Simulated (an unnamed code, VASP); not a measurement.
## Te2Mo in VASP and in the unnamed code

File INCAR:

```
PREC     = Accurate       # precision mode
ENCUT    = 520            # plane-wave cutoff, eV
EDIFF    = 1E-7           # SCF threshold, eV
ISMEAR   = -1             # smearing method
SIGMA    = 0.02           # smearing width, eV
LREAL    = False          # projectors in reciprocal space
LASPH    = True           # aspherical terms in the spheres
NELM     = 60             # most SCF steps
ALGO     = Normal         # electronic algorithm
ISIF     = 2              # what is computed and relaxed
LWAVE    = False          # write WAVECAR
LCHARG   = True           # write CHGCAR
LDIPOL   = True         
IDIPOL   = 3            
DIPOL    = 0.5 0.5 0.285
GGA      = PE             # functional
LELF     = True           # ELF
LVHAR    = True         
LVACPOTAV= True         
NBANDS   = 20             # bands
```

KPOINTS

```
regular mesh
0
Gamma
  12 12 1
```

Contents of POSCAR:

```
Te2Mo
1.0
    3.6325883826      0.0000000000      0.0000000000
   -1.8162941913      3.1459138208      0.0000000000
    0.0000000000      0.0000000000     31.5341825584
Mo Te
1 2
Direct
    0.3333333333      0.6666666667      0.2854045759
    0.6666666667      0.3333333333      0.3413558521
    0.6666666667      0.3333333333      0.2294532997
```

Input for the unnamed code:

```yaml
crystal:
  lattice:
    - [3.6325883826, 0.0, 0.0]
    - [-1.8162941913, 3.1459138208, 0.0]
    - [0.0, 0.0, 31.5341825584]
  atoms:
    - { symbol: Mo, position: [0.3333333333, 0.6666666667, 0.2854045759] }
    - { symbol: Te, position: [0.6666666667, 0.3333333333, 0.3413558521] }
    - { symbol: Te, position: [0.6666666667, 0.3333333333, 0.2294532997] }
  periodic: [true, true, false]
kpoints:
  mp_grid: { grid: [12, 12, 1] }
  band_path:
    path: [[0.0, 0.0, 0.0], [0.5, 0.0, 0.0], [0.3333333333, 0.3333333333, 0.0]]
    npoints: 1
hamiltonian:
  xc: pbe
scf:
  occupations: { method: fermi_dirac, width: 0.02 }
  n_extra_bands: 4
output:
  forces: true
  stress: true
  eigenvalues: true
```

Change from the starting cell: hydrostatic strain +2.0%.

Alike in both runs: task single point; functional PBE; k mesh 12 × 12 × 1; occupations fermi-dirac, width 0.02 eV; no spin polarisation.

|  | VASP | unnamed code |
| --- | --- | --- |
| version | VASP 6.6.1 | unnamed code |
| potentials or method | VASP PAW PBE potentials, release 64 (Mo_sv, Te) | plane waves, PAW |
| plane-wave cutoff (eV) | 520 | 420 |
| valence electrons in the cell | 26 | 46 |

The unnamed code gave:

```
gap on the k mesh at the Fermi level (eV) : 0.90
rms of the force components (eV/Å)        : 0.100
```

Which values does VASP return?

gap on the k mesh at the Fermi level (eV): 0.90; rms of the force components (eV/Å): 0.107.

Atom by atom the forces differ by 0.007 eV/Å (rms over components). With one functional, cell and mesh, what is left measures potentials, basis and numerics. VASP's potentials hold 26 valence electrons a cell and the unnamed code's 46, so a difference there can come from the potentials and not from the codes.

Spin-orbit coupling is off throughout.

Cost of the runs:

|  | VASP | unnamed code |
| --- | --- | --- |
| wall time | not given | 8.3 s |
| run on | 1 core | 2 threads |
| processor | Intel Xeon 6975P-C (Granite Rapids) | AMD EPYC 7R13 (Zen 3) |
| launch command | `mpirun -np 1 vasp_std > vasp.out` | `dft run input.yaml --threads 2 --pin off --max-ram 29491MiB --backend cpu --events-out ev --progress --plain --runs-dir out` |

Each time is that of a single run on a shared host, so it is rough. A run may also have computed things that aren't shown. The unnamed code was a development build.
